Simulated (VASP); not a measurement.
# Li4GeN2 in VASP: notebook

Li4GeN2 is run at these levels: PBE; tasks: single point.

Program: VASP 6.6.1. These are calculated values, not measurements. Logs are shortened: lines on timing, memory, paths and dates and some standing lists are left out, and cuts for length are marked.

**1. The cell of the first run**

Symmetry: P6/mmm, No. 191, hexagonal system. Conventional cell: a = 3.624 Å, b = 3.624 Å, c = 7.786 Å, α = 90.00°, β = 90.00°, γ = 120.00°. Li (site symmetry 3m) has 3 Li at 2.09 Å and 3 N at 2.09 Å and 3 Ge at 2.84 Å within 2.9 Å. Within 2.5 Å of Ge (site symmetry 6/mmm) lie 2 N at 1.89 Å. Within 2.5 Å of N (site symmetry 6mm) lie 1 Ge at 1.89 Å and 6 Li at 2.09 Å.

**2. Single point, PBE (atoms taken out)**

The input, INCAR:

```
SYSTEM = Li4GeN2
PREC = Accurate
ENCUT = 750
EDIFF = 1E-6
ISMEAR = 0
SIGMA = 0.15
LREAL = .FALSE.
LASPH = .TRUE.
NELM = 120
ALGO = Normal
ISIF = 2
LWAVE = .FALSE.
LCHARG = .FALSE.
GGA = PE
NBANDS = 27
GGA_COMPAT = .FALSE.
```

The input, KPOINTS:

```
regular mesh
0
G
  4 4 2
  0 0 0
```

The input, POSCAR:

```
Li4GeN2
1.0
    3.6236073555      0.0000000000      0.0000000000
   -1.8118036777      3.1381360232      0.0000000000
    0.0000000000      0.0000000000      7.7855131546
Li Ge N
4 1 2
Direct
    0.6666666667      0.3333333333      0.2469950112
    0.3333333333      0.6666666667      0.2469950112
    0.3333333333      0.6666666667      0.7530049888
    0.6666666667      0.3333333333      0.7530049888
    0.0000000000      0.0000000000      0.0000000000
    0.0000000000      0.0000000000      0.7568862202
    0.0000000000      0.0000000000      0.2431137798
```

Potentials or basis: VASP PAW PBE potentials, release 64 (Li_sv, Ge_d, N).

Run with:

```console
$ cat potpaw_PBE.64/Li_sv/POTCAR potpaw_PBE.64/Ge_d/POTCAR potpaw_PBE.64/N/POTCAR > POTCAR
$ mpirun -np 1 vasp_std > vasp.out
```

OUTCAR:

```text
SYSTEM = Li4GeN2
   PREC = Accurate
   ENCUT = 750
   EDIFF = 1E-6
   ISMEAR = 0
   LREAL = .FALSE.
   LASPH = .TRUE.
   NELM = 120
   ISIF = 2
   GGA = PE

 ion  position               nearest neighbor table
   1  0.667  0.333  0.247-   2 2.09   2 2.09   2 2.09   7 2.09   7 2.09   7 2.09
   2  0.333  0.667  0.247-   1 2.09   1 2.09   1 2.09   7 2.09   7 2.09   7 2.09
   3  0.333  0.667  0.753-   4 2.09   4 2.09   4 2.09   6 2.09   6 2.09   6 2.09
   4  0.667  0.333  0.753-   3 2.09   3 2.09   3 2.09   6 2.09   6 2.09   6 2.09
   5  0.000  0.000  0.000-   6 1.89   7 1.89
   6  0.000  0.000  0.757-   5 1.89   4 2.09   3 2.09   3 2.09   4 2.09   4 2.09   3 2.09
   7  0.000  0.000  0.243-   5 1.89   2 2.09   1 2.09   2 2.09   1 2.09   1 2.09   2 2.09

  LATTYP: Found a hexagonal cell.
 ALAT       =     3.6236073555
 C/A-ratio  =     2.1485531932

  Lattice vectors:

 A1 = (   3.6236073555,   0.0000000000,   0.0000000000)
 A2 = (  -1.8118036777,   3.1381360232,   0.0000000000)
 A3 = (   0.0000000000,   0.0000000000,   7.7855131546)

Analysis of symmetry for initial positions (statically):
=====================================================================
 Subroutine PRICEL returns:
 Original cell was already a primitive cell.

 Routine SETGRP: Setting up the symmetry group for a
 hexagonal supercell.

 Subroutine GETGRP returns: Found 24 space group operations
 (whereof 24 operations were pure point group operations)
 out of a pool of 24 trial point group operations.

The static configuration has the point symmetry D_6h.

Analysis of symmetry for dynamics (positions and initial velocities):
=====================================================================
 Subroutine PRICEL returns:
 Original cell was already a primitive cell.

 Routine SETGRP: Setting up the symmetry group for a
 hexagonal supercell.

 Subroutine GETGRP returns: Found 24 space group operations
 (whereof 24 operations were pure point group operations)
 out of a pool of 24 trial point group operations.

The dynamic configuration has the point symmetry D_6h.

 Subroutine INISYM returns: Found 24 space group operations
 (whereof 24 operations are pure point group operations),
 and found     1 'primitive' translations

----------------------------------------------------------------------------------------

                                     Primitive cell

  volume of cell :      88.5320

  direct lattice vectors                    reciprocal lattice vectors
     3.623607355  0.000000000  0.000000000     0.275968090  0.159330251  0.000000000
    -1.811803678  3.138136023  0.000000000     0.000000000  0.318660502  0.000000000
     0.000000000  0.000000000  7.785513155     0.000000000  0.000000000  0.128443685

  length of vectors
     3.623607355  3.623607355  7.785513155     0.318660502  0.318660502  0.128443685

  position of ions in fractional coordinates (direct lattice)
     0.666666667  0.333333333  0.246995011
     0.333333333  0.666666667  0.246995011
     0.333333333  0.666666667  0.753004989
     0.666666667  0.333333333  0.753004989
     0.000000000  0.000000000  0.000000000
     0.000000000  0.000000000  0.756886220
     0.000000000  0.000000000  0.243113780

  ion indices of the primitive-cell ions
   primitive index   ion index
                 1           1
                 2           2
                 3           3
                 4           4
                 5           5
                 6           6
                 7           7

----------------------------------------------------------------------------------------

 KPOINTS: regular mesh

Automatic generation of k-mesh.
 Grid dimensions read from file:
 generate k-points for:    4    4    2

 Generating k-lattice:

  Cartesian coordinates                     Fractional coordinates (reciprocal lattice)
     0.068992022  0.039832563  0.000000000     0.250000000 -0.000000000  0.000000000
     0.000000000  0.079665125  0.000000000     0.000000000  0.250000000  0.000000000
     0.000000000  0.000000000  0.064221843     0.000000000  0.000000000  0.500000000

  Length of vectors
     0.079665125  0.079665125  0.064221843

  Shift w.r.t. Gamma in fractional coordinates (k-lattice)
     0.000000000  0.000000000  0.000000000

 Subroutine IBZKPT returns following result:
 ===========================================

 Found      8 irreducible k-points:

 Following reciprocal coordinates:
            Coordinates               Weight
  0.000000  0.000000  0.000000      1.000000
  0.250000 -0.000000  0.000000      6.000000
  0.500000 -0.000000  0.000000      3.000000
  0.250000  0.250000  0.000000      6.000000
  0.000000  0.000000  0.500000      1.000000
  0.250000 -0.000000  0.500000      6.000000
  0.500000 -0.000000  0.500000      3.000000
  0.250000  0.250000  0.500000      6.000000
   k-points           NKPTS =      8   k-points in BZ     NKDIM =      8   number of bands    NBANDS=     27
   number of dos      NEDOS =    301   number of ions     NIONS =      7
   total plane-waves  NPLWV =  71680
   dimension x,y,z NGX =    32 NGY =   32 NGZ =   70
   dimension x,y,z NGXF=    64 NGYF=   64 NGZF=  140
   ions per type =               4   1   2
   NGX,Y,Z   is equivalent  to a cutoff of  14.68, 14.68, 14.95 a.u.
   NGXF,Y,Z  is equivalent  to a cutoff of  29.36, 29.36, 29.89 a.u.
 SYSTEM =  Li4GeN2
   PREC   = accura    normal or accurate (medium, high low for compatibility)
   ISTART =      0    job   : 0-new  1-cont  2-samecut
   ICHARG =      2    charge: 1-file 2-atom 10-const
   ISPIN  =      1    spin polarized calculation?
   LNONCOLLINEAR =      F non collinear calculations
   LSORBIT =      F    spin-orbit coupling
   LASPH  =      T    aspherical Exc in radial PAW
   ENCUT  =  750.0 eV  55.12 Ry    7.42 a.u.   8.09  8.09 17.38*2*pi/ulx,y,z
   NELM   =    120;   NELMIN=  2; NELMDL= -5     # of ELM steps
   EDIFF  = 0.1E-05   stopping-criterion for ELM
   LREAL  =      F    real-space projection
   EDIFFG = 0.1E-04   stopping-criterion for IOM
   NSW    =      0    number of steps for IOM
   IBRION =     -1    ionic relax: 0-MD 1-quasi-New 2-CG
   NFREE  =      0    steps in history (QN), initial steepest desc. (CG)
   ISIF   =      2    stress and relaxation
   ISYM   =      2    0-nonsym 1-usesym 2-fastsym
   POTIM  = 0.5000    time-step for ionic-motion
   TEBEG  =    0.0;   TEEND  =   0.0 temperature during run
   PSTRESS=    0.0 pullay stress
   NELECT =      36.0000    total number of electrons
   NUPDOWN=      -1.0000    fix difference up-down
   EMIN   =  10.00;   EMAX   =-10.00  energy-range for DOS
   EFERMI =   0.00;   METHOD = LEGACY
   ISMEAR =     0;   SIGMA  =   0.15  broadening in eV -4-tet -1-fermi 0-gaus
   EFERMI_NEDOS =   21; number of points for ismear=-14 and -15
   IALGO  =     38    algorithm
   IMIX   =      4    mixing-type and parameters
     AMIX     =   0.40;   BMIX     =  1.00
     AMIX_MAG =   1.60;   BMIX_MAG =  1.00
  volume/ion in A,a.u.               =      12.65        85.35
  Fermi-wavevector in a.u.,A,eV,Ry     =   1.212855  2.291964 20.014411  1.471018
  Thomas-Fermi vector in A             =   2.348326
   LORBIT       =      0    0 simple, 1 ext, 2 COOP (PROOUT), +10 PAW based schemes
   GGA     = PE    functional components
   LHFCALC =     F    Hartree Fock is set to
   AEXX    =    0.0000 exact exchange contribution
   IVDW    =     0    specifies the selected vdW correction
   LEPSILON=     F    determine dielectric tensor
   LRPA    =     F    only Hartree local field effects (RPA)
 non-spin polarized calculation
 Gauss-broadening in eV      SIGMA  =   0.15
  energy-cutoff  :      750.00
  volume of cell :       88.53
 maximum number of plane-waves:      4156
   NGX = 17   NGY = 17   NGZ = 35

 number of electron      36.0000011 magnetization

 Free energy of the ion-electron system (eV)
  ---------------------------------------------------
  ext. energy  EPLUGINS =         0.00000000
  ---------------------------------------------------
  free energy    TOTEN  =       -29.67405208 eV

  energy without entropy =      -29.67395406  energy(sigma->0) =      -29.67400307

 E-fermi :   3.5089     XC(G=0):  -8.8357

 val. band max:        3.1487510054   @ k =   0.2500  -0.0000   0.5000
 cond. band min:       3.8499355939   @ k =   0.5000  -0.0000   0.0000
 fundamental gap:      0.7011845885
 Fermi energy:         3.5088748189

 k-point     1 :       0.0000    0.0000    0.0000
  band No.  band energies     occupation
      1     -43.0032      2.00000
      2     -43.0026      2.00000
      3     -42.6530      2.00000
      4     -42.6527      2.00000
      5     -21.8565      2.00000
      6     -21.8565      2.00000
[... 19 lines left out ...]
     26       9.7147      0.00000
     27       9.8071      0.00000

 k-point     2 :       0.2500   -0.0000    0.0000
  band No.  band energies     occupation
      1     -42.9578      2.00000
      2     -42.9574      2.00000
      3     -42.6970      2.00000
      4     -42.6968      2.00000
      5     -21.8571      2.00000
      6     -21.8494      2.00000
[... 19 lines left out ...]
     26      10.8127      0.00000
     27      11.0414      0.00000

 k-point     3 :       0.5000   -0.0000    0.0000
  band No.  band energies     occupation
      1     -42.8849      2.00000
      2     -42.8845      2.00000
      3     -42.7687      2.00000
      4     -42.7684      2.00000
      5     -21.8580      2.00000
      6     -21.8422      2.00000
[... 114 lines left out ...]
      1     -42.8848      2.00000
      2     -42.8847      2.00000
      3     -42.7686      2.00000
      4     -42.7685      2.00000
      5     -21.8580      2.00000
      6     -21.8422      2.00000
[... 19 lines left out ...]
     26      11.3723      0.00000
     27      11.4448      0.00000

 k-point     8 :       0.2500    0.2500    0.5000
  band No.  band energies     occupation
      1     -42.8849      2.00000
      2     -42.8848      2.00000
      3     -42.7685      2.00000
      4     -42.7684      2.00000
      5     -21.8537      2.00000
      6     -21.8462      2.00000
[... 19 lines left out ...]
     26      11.3742      0.00000
     27      11.7831      0.00000

------------------------ aborting loop because EDIFF is reached ----------------------------------------

  FORCE on cell =-STRESS in cart. coord.  units (eV):
  Direction    XX          YY          ZZ          XY          YZ          ZX
  --------------------------------------------------------------------------------------
  -------------------------------------------------------------------------------------
  Total       -0.0090661     -0.0090661      0.2587486     -0.0000000      0.0000000     -0.0000000
  in kB       -0.1640703     -0.1640703      4.6826150     -0.0000000      0.0000000     -0.0000000
  external PRESSURE =       1.4514915 kB  Pullay stress =       0.0000000 kB

 VOLUME and BASIS-vectors are now :
 -----------------------------------------------------------------------------
  energy-cutoff  :      750.00
  volume of cell :       88.53
      direct lattice vectors                 reciprocal lattice vectors
     3.623607355  0.000000000  0.000000000     0.275968090  0.159330251  0.000000000
    -1.811803678  3.138136023  0.000000000     0.000000000  0.318660502  0.000000000
     0.000000000  0.000000000  7.785513155     0.000000000  0.000000000  0.128443685

 POSITION                                       TOTAL-FORCE (eV/Angst)
 -----------------------------------------------------------------------------------
      1.81180      1.04605      1.92298         0.000000      0.000000      0.004270
     -0.00000      2.09209      1.92298        -0.000000      0.000000      0.004270
     -0.00000      2.09209      5.86253        -0.000000      0.000000     -0.004270
      1.81180      1.04605      5.86253        -0.000000      0.000000     -0.004270
      0.00000      0.00000      0.00000         0.000000      0.000000     -0.000000
      0.00000      0.00000      5.89275         0.000000     -0.000000     -0.009886
      0.00000      0.00000      1.89277         0.000000      0.000000      0.009886
 -----------------------------------------------------------------------------------
    total drift:                                0.000000      0.000000      0.000000

  FREE ENERGIE OF THE ION-ELECTRON SYSTEM (eV)
  ---------------------------------------------------
  free  energy   TOTEN  =       -29.6740520782 eV

  energy  without entropy=      -29.6739540566  energy(sigma->0) =      -29.67400307
```

It took 32 s on 1 thread of Intel Xeon 8481C, shared host; peak memory 0.26 GiB.

What came out:

| Item | Value |
| --- | --- |
| Free energy | -29.6741 eV |
| Pressure | 0.1 GPa |
| Largest force | 0.010 eV/Å |
| Band gap on the k mesh | 0.70 eV (least direct gap 1.15 eV) |

Forces in eV/Å, atoms in the order of the input:
```
Li   0.000  0.000  0.004
Li   0.000  0.000  0.004
Li   0.000  0.000 -0.004
Li   0.000  0.000 -0.004
Ge   0.000  0.000  0.000
N    0.000  0.000 -0.010
N    0.000  0.000  0.010
```

Caveat: the k points lie up to 0.50 Å⁻¹ apart; the cell differs from its parent crystal (atoms taken out). A k mesh can miss the band edges.

**3. Single point, PBE**

This run uses another cell than the first one, of 11.83 Å³/atom.

The input, INCAR:

```
PREC = Accurate
ENCUT = 750
EDIFF = 1E-6
ISMEAR = 0
SIGMA = 0.15
LREAL = False
LASPH = True
NELM = 120
ALGO = Normal
ISIF = 2
LWAVE = False
LCHARG = True
GGA = PE
LELF = True
LVHAR = True
NBANDS = 27
GGA_COMPAT = False
```

The input, KPOINTS:

```
Automatic mesh
0
Gamma
  3 3 2
```

The input, POSCAR:

```
Li4GeN2
1.0
    4.8885353717      0.0000000030      0.0000000000
   -2.4442676884      4.2335958177      0.0000000000
    0.0000000000      0.0000000000      3.9999667679
Li Ge N
4 1 2
Direct
    0.5006070371      0.0000000000      0.5000000000
    0.0000000000      0.5006070371      0.5000000000
    0.4993929629      0.4993929629      0.5000000000
    0.0000000000      0.0000000000      0.5000000000
    0.0000000000      0.0000000000      0.0000000000
    0.3333333333      0.6666666667      0.0000000000
    0.6666666667      0.3333333333      0.0000000000
```

Potentials or basis: VASP PAW PBE potentials, release 64 (Li_sv, Ge_d, N).

Run with:

```console
$ cat potpaw_PBE.64/Li_sv/POTCAR potpaw_PBE.64/Ge_d/POTCAR potpaw_PBE.64/N/POTCAR > POTCAR
$ mpirun -np 1 vasp_std > vasp.out
```

Run time: 27 s. Hardware: 1 thread of Intel Xeon 8481C, shared host; peak memory 0.27 GiB.

The run converged. Its results:

```
Free energy            : -22.3362 eV
Pressure               : -0.1 GPa
Largest force          : 0.007 eV/Å
Band gap on the k mesh : 0.10 eV (least direct gap 0.17 eV)
```

Forces on the atoms (eV/Å):
```
Li  -0.007  0.000  0.000
Li   0.004 -0.006  0.000
Li   0.004  0.006  0.000
Li   0.000  0.000  0.000
Ge   0.000  0.000  0.000
N    0.000  0.000  0.000
N    0.000  0.000  0.000
```

Stress tensor (GPa, compression positive):
```
 0.03  0.00  0.00
 0.00  0.03  0.00
 0.00  0.00 -0.21
```

Levels at points of the mesh, in eV from the valence-band top:
```
           k point  band 16  band 17  band 18  band 19  band 20  band 21
(0.00, 0.00, 0.00)    -2.22    -2.22    -0.52     0.50     2.26     2.26
(0.00, 0.00, 0.50)    -2.12    -1.49    -1.49     0.53     1.21     1.21
```

Caveat: the k points lie up to 0.79 Å⁻¹ apart. A k mesh can miss the band edges.

**4. Single point, PBE**

This run uses another cell than the first one, of 24.46 Å³/atom.

The input, INCAR:

```
PREC = Accurate
ENCUT = 750
EDIFF = 1E-6
ISMEAR = 0
SIGMA = 0.15
LREAL = F
LASPH = T
NELM = 120
ALGO = Normal
ISIF = 2
LWAVE = F
LCHARG = F
GGA = PE
NBANDS = 27
GGA_COMPAT = F
```

The input, KPOINTS:

```
Automatic mesh
0
Gamma
  3 3 3
```

The input, POSCAR:

```
Li4GeN2
1.0
    6.1250176202      0.0000000034      0.0000000000
   -3.0625088131      5.3044208560      0.0000000000
    0.0000000000      0.0000000000      5.2709095118
Li Ge N
4 1 2
Direct
    0.5001025147      0.0000000000      0.0000000000
    0.0000000000      0.5001025147      0.0000000000
    0.4998974853      0.4998974853      0.0000000000
    0.0000000000      0.0000000000      0.5000000000
    0.0000000000      0.0000000000      0.0000000000
    0.3333333333      0.6666666667      0.0000000000
    0.6666666667      0.3333333333      0.0000000000
```

Run with:

```console
$ cat potpaw_PBE.64/Li_sv/POTCAR potpaw_PBE.64/Ge_d/POTCAR potpaw_PBE.64/N/POTCAR > POTCAR
$ mpirun -np 1 vasp_std > vasp.out
```

It took 86 s on 1 thread of Intel Xeon (Emerald Rapids), shared host; peak memory 0.41 GiB.

Results (log left out):

```yaml
Free_energy: -23.1859 eV
Pressure: 0.3 GPa
Band_gap_on_the_k_mesh: zero (bands 18 and 19 overlap by 0.50 eV)
```

Stress tensor (GPa, compression positive):
```
0.36 0.00 0.00
0.00 0.36 0.00
0.00 0.00 0.09
```

Levels at points of the mesh, in eV from the Fermi level:
```csv
k point,band 15,band 16,band 17,band 18,band 19,band 20
"(0.00, 0.00, 0.00)",-0.97,-0.18,-0.18,0.28,0.35,1.26
```

Caveat: the k points lie up to 0.40 Å⁻¹ apart, too coarse for converged energies and pressures of a metal.

**5. The runs side by side**

```tsv
cell	k mesh	gap on the mesh (eV)	pressure (GPa)	largest force (eV/Å)
a = 3.624, b = 3.624, c = 7.786 Å, angles 90.0, 90.0, 120.0°, 7 atoms, atomic positions A	4 × 4 × 2	0.70	0.1	0.01
a = 4.889, b = 4.889, c = 4.000 Å, angles 90.0, 90.0, 120.0°, 7 atoms, atomic positions B	3 × 3 × 2	0.10	-0.1	0.01
a = 6.125, b = 6.125, c = 5.271 Å, angles 90.0, 90.0, 120.0°, 7 atoms, atomic positions C	3 × 3 × 3	none	0.3	-
```

Alike in all rows: task single point; level PBE; potentials or basis VASP PAW PBE potentials, release 64 (Li_sv, Ge_d, N); no spin polarisation; cutoff (eV) 750; smearing gaussian 0.15 eV.

Caveats: all runs use coarse meshes.

Absolute energies hang on the potentials; compare differences alone.

The gap in the log of VASP goes by the Fermi energy; the results here count the filled bands.